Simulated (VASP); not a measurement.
# Rh6N in VASP: single point with PBE+D3(BJ)

Aim: the single point of Rh6N with PBE+D3(BJ).

Program: VASP 6.6.1. These are calculated values, not measurements. Logs are shortened: lines on timing, memory, paths and dates and some standing lists are left out, and cuts for length are marked.

## Step 1: The cell of the first run

The cell holds a slab with vacuum, 14 atoms: a = 5.365 Å, b = 5.365 Å, c = 22.487 Å, α = 90.00°, β = 90.00°, γ = 90.00°.

## Step 2: Single point, PBE+D3(BJ)

Input file INCAR:

```
  ALGO = Normal
  DIPOL = 0.5 0.5 0.299
  EDIFF = 1E-6
  ENCUT = 520
  GGA = PE
  IDIPOL = 3
  ISIF = 2
  ISMEAR = 0
  IVDW = 12
  LASPH = T
  LCHARG = F
  LDIPOL = T
  LREAL = F
  LWAVE = F
  NBANDS = 108
  NELM = 80
  PREC = Accurate
  SIGMA = 0.1
```

Input file KPOINTS:

```
k-points
0
Gamma
  5 5 1
```

Input file POSCAR:

```
Rh6N
1.0
    5.3650160441      0.0000000000      0.0000000000
    0.0000000000      5.3650160441      0.0000000000
    0.0000000000      0.0000000000     22.4874012803
Rh N
12 2
Direct
    0.2500000000      0.2500000000      0.1778773790
    0.2500000000      0.7500000000      0.1778773790
    0.7500000000      0.2500000000      0.1778773790
    0.7500000000      0.7500000000      0.1778773790
    0.0000000000      0.0000000000      0.2598726471
    0.0000000000      0.5000000000      0.2598726471
    0.5000000000      0.0000000000      0.2598726471
    0.5000000000      0.5000000000      0.2598726471
    0.2500000000      0.2500000000      0.3418536977
    0.2500000000      0.7500000000      0.3418536977
    0.7500000000      0.2500000000      0.3418536977
    0.7500000000      0.7500000000      0.3418536977
    0.2500000000      0.4166666667      0.5063902733
    0.2500000000      0.4166666667      0.5553065525
```

Potentials or basis: VASP PAW PBE potentials, release 64 (Rh_pv, N).

On the command line:

```sh
cat potpaw_PBE.64/Rh_pv/POTCAR potpaw_PBE.64/N/POTCAR > POTCAR
mpirun -np 1 vasp_std > vasp.out
```

OUTCAR:

```text
EDIFF = 1E-6
   ENCUT = 520
   GGA = PE
   ISIF = 2
   ISMEAR = 0
   IVDW = 12
   LASPH = T
   LREAL = F
   NELM = 80
   PREC = Accurate
 IVDW          = 12

 ion  position               nearest neighbor table
   1  0.250  0.250  0.178-   5 2.65   6 2.65   7 2.65   8 2.65   2 2.68   3 2.68   2 2.68   3 2.68

   2  0.250  0.750  0.178-   5 2.65   6 2.65   7 2.65   8 2.65   1 2.68   4 2.68   1 2.68   4 2.68

   3  0.750  0.250  0.178-   5 2.65   6 2.65   7 2.65   8 2.65   1 2.68   4 2.68   4 2.68   1 2.68
[... 15 lines left out ...]
  11  0.750  0.250  0.342-   5 2.65   6 2.65   7 2.65   8 2.65   9 2.68  12 2.68  12 2.68   9 2.68

  12  0.750  0.750  0.342-   5 2.65   6 2.65   7 2.65   8 2.65  10 2.68  11 2.68  11 2.68  10 2.68

  13  0.250  0.417  0.506-  14 1.10
  14  0.250  0.417  0.555-  13 1.10

  LATTYP: Found a simple tetragonal cell.
 ALAT       =     5.3650160441
 C/A-ratio  =     4.1914881699

  Lattice vectors:

 A1 = (   5.3650160441,   0.0000000000,   0.0000000000)
 A2 = (   0.0000000000,   5.3650160441,   0.0000000000)
 A3 = (   0.0000000000,   0.0000000000,  22.4874012803)

Analysis of symmetry for initial positions (statically):
=====================================================================
 Subroutine PRICEL returns:
 Original cell was already a primitive cell.

 Routine SETGRP: Setting up the symmetry group for a
 simple tetragonal supercell.

 Subroutine GETGRP returns: Found  2 space group operations
 (whereof  1 operations were pure point group operations)
 out of a pool of 16 trial point group operations.

The static configuration has the point symmetry C_1 .
 The point group associated with its full space group is C_1h.

Analysis of symmetry for dynamics (positions and initial velocities):
=====================================================================
 Subroutine PRICEL returns:
 Original cell was already a primitive cell.

 Routine SETGRP: Setting up the symmetry group for a
 simple tetragonal supercell.

 Subroutine GETGRP returns: Found  2 space group operations
 (whereof  1 operations were pure point group operations)
 out of a pool of 16 trial point group operations.

The dynamic configuration has the point symmetry C_1 .
 The point group associated with its full space group is C_1h.

 Subroutine INISYM returns: Found  2 space group operations
 (whereof  1 operations are pure point group operations),
 and found     1 'primitive' translations

----------------------------------------------------------------------------------------
[... 124 lines left out ...]
  Thomas-Fermi vector in A             =   2.224180
   LORBIT       =      0    0 simple, 1 ext, 2 COOP (PROOUT), +10 PAW based schemes
   GGA     = PE    functional components
   LHFCALC =     F    Hartree Fock is set to
   AEXX    =    0.0000 exact exchange contribution
   IVDW    =    12    specifies the selected vdW correction
   LEPSILON=     F    determine dielectric tensor
   LRPA    =     F    only Hartree local field effects (RPA)
 non-spin polarized calculation
 Gauss-broadening in eV      SIGMA  =   0.10
  energy-cutoff  :      520.00
  volume of cell :      647.26
 maximum number of plane-waves:     17455
   NGX = 19   NGY = 19   NGZ = 83

 dipolmoment           0.000000      0.000000      0.045826 electrons x Angstroem

 number of electron     190.0000011 magnetization

 dipolmoment           0.000000      0.000000     -0.008704 electrons x Angstroem

 Free energy of the ion-electron system (eV)
  ---------------------------------------------------
  ext. energy  EPLUGINS =         0.00000000
  ---------------------------------------------------
  free energy    TOTEN  =       -95.39724805 eV

  energy without entropy =      -95.29691489  energy(sigma->0) =      -95.34708147

 E-fermi :  -0.3411     XC(G=0):  -4.9886

 val. band max:       -0.3423908945   @ k =   0.2000   0.0000   0.0000
 cond. band min:      -0.3410896170   @ k =   0.2000   0.0000   0.0000
 fundamental gap:      0.0013012775
 Fermi energy:        -0.3411162400

 k-point     1 :       0.0000    0.0000    0.0000
  band No.  band energies     occupation
      1     -47.4264      2.00000
      2     -47.4257      2.00000
      3     -47.3678      2.00000
      4     -47.3678      2.00000
      5     -47.2359      2.00000
      6     -47.2222      2.00000
[... 979 lines left out ...]
    106       0.6537      0.00000
    107       1.4997      0.00000
 [bands above 107 left out]

------------------------ aborting loop because EDIFF is reached ----------------------------------------

 vacuum level on the upper side and lower side of the slab       (xc-potential included)        -0.158        -0.106

 Edisp (eV)   -4.92320

 E8    (eV) :    -2.3057

  FORCE on cell =-STRESS in cart. coord.  units (eV):
  Direction    XX          YY          ZZ          XY          YZ          ZX
  --------------------------------------------------------------------------------------
  -------------------------------------------------------------------------------------
  Total      -8.21904    -8.21252     1.67194     0.00000    -0.01959     0.00000
  in kB     -20.34466   -20.32852     4.13856     0.00000    -0.04849     0.00000
  external pressure =      -12.18 kB  Pullay stress =        0.00 kB

 VOLUME and BASIS-vectors are now :
 -----------------------------------------------------------------------------
  energy-cutoff  :      520.00
  volume of cell :      647.26
      direct lattice vectors                 reciprocal lattice vectors
     5.365016044  0.000000000  0.000000000     0.186392732  0.000000000  0.000000000
     0.000000000  5.365016044  0.000000000     0.000000000  0.186392732  0.000000000
     0.000000000  0.000000000 22.487401280     0.000000000  0.000000000  0.044469345

 POSITION                                       TOTAL-FORCE (eV/Angst)
 -----------------------------------------------------------------------------------
      1.34125      1.34125      4.00000         0.000000      0.000761      0.018318
      1.34125      4.02376      4.00000         0.000000     -0.000433      0.016007
      4.02376      1.34125      4.00000         0.000000     -0.002364      0.016348
      4.02376      4.02376      4.00000         0.000000      0.002938      0.018704
      0.00000      0.00000      5.84386         0.003679      0.000532     -0.002643
      0.00000      2.68251      5.84386        -0.003306      0.000523     -0.003682
      2.68251      0.00000      5.84386        -0.003679      0.000532     -0.002643
      2.68251      2.68251      5.84386         0.003306      0.000523     -0.003682
      1.34125      1.34125      7.68740         0.000000     -0.008306      0.019962
      1.34125      4.02376      7.68740         0.000000      0.009746     -0.008634
      4.02376      1.34125      7.68740         0.000000      0.001962     -0.011482
      4.02376      4.02376      7.68740         0.000000     -0.002688     -0.001336
      1.34125      2.23542     11.38740         0.000000     -0.005240     -2.163185
      1.34125      2.23542     12.48740         0.000000      0.001512      2.107948
 -----------------------------------------------------------------------------------
    total drift:                                0.000000      0.000051     -0.000870

  FREE ENERGIE OF THE ION-ELECTRON SYSTEM (eV)
  ---------------------------------------------------
  free  energy   TOTEN  =      -100.3204441187 eV

  energy  without entropy=     -100.2201109665  energy(sigma->0) =     -100.27027754

 vacuum level on the upper side and lower side of the slab         4.447         4.501
```

OSZICAR:

```text
N       E                     dE             d eps       ncg     rms          rms(c)
DAV:   1     0.180543720468E+04    0.18054E+04   -0.11750E+05  2568   0.161E+03
DAV:   2    -0.159187709196E+02   -0.18214E+04   -0.17757E+04  2144   0.451E+02
DAV:   3    -0.979980177248E+02   -0.82079E+02   -0.77190E+02  2472   0.876E+01
[... 24 lines left out ...]
DAV:  28    -0.953972381617E+02   -0.85313E-05   -0.59797E-07  1292   0.372E-03    0.167E-03
DAV:  29    -0.953972436658E+02   -0.55041E-05   -0.44182E-07  1300   0.174E-03    0.415E-04
DAV:  30    -0.953972458529E+02   -0.21871E-05   -0.78562E-08  1084   0.782E-04    0.315E-04
DAV:  31    -0.953972474114E+02   -0.15586E-05   -0.58045E-08  1088   0.548E-04    0.216E-04
DAV:  32    -0.953972480464E+02   -0.63494E-06   -0.24989E-08  1084   0.350E-04
   1 F= -.10032044E+03 E0= -.10027028E+03  d E =-.100333E+00
```

stdout:

```text
POSCAR found type information on POSCAR RhN
 POSCAR found :  2 types and      14 ions
 scaLAPACK will be used
 LDA part: xc-table for (Slater+PW92), standard interpolation
 POSCAR, INCAR and KPOINTS ok, starting setup
 FFT: planning ... GRIDC
 FFT: planning ... GRID_SOFT
 FFT: planning ... GRID
 WAVECAR not read
 entering main loop
```

It took 55 min on 1 thread of Intel Xeon 8259CL, shared host; peak memory 0.82 GiB.

Results:

| Item | Value |
| --- | --- |
| Free energy | -100.3204 eV |
| Largest force | 2.163 eV/Å |
| Band gap on the k mesh | zero (bands 95 and 96 overlap by 0.70 eV) |
| Dispersion energy per atom | -0.352 eV |

Forces in eV/Å, atoms in the order of the input:
```
Rh   0.000  0.001  0.018
Rh   0.000  0.000  0.016
Rh   0.000 -0.002  0.016
Rh   0.000  0.003  0.019
Rh   0.004  0.001 -0.003
Rh  -0.003  0.001 -0.004
Rh  -0.004  0.001 -0.003
Rh   0.003  0.001 -0.004
Rh   0.000 -0.008  0.020
Rh   0.000  0.010 -0.009
Rh   0.000  0.002 -0.011
Rh   0.000 -0.003 -0.001
N    0.000 -0.005 -2.163
N    0.000  0.002  2.108
```

Levels at points of the mesh, in eV from the Fermi level:
```csv
k point,band 93,band 94,band 95,band 96,band 97,band 98
"(0.00, 0.00, 0.00)",0.32,0.33,0.33,0.37,0.56,0.56
```

Caveat: the standard files for N, O and F lose accuracy on very short bonds.
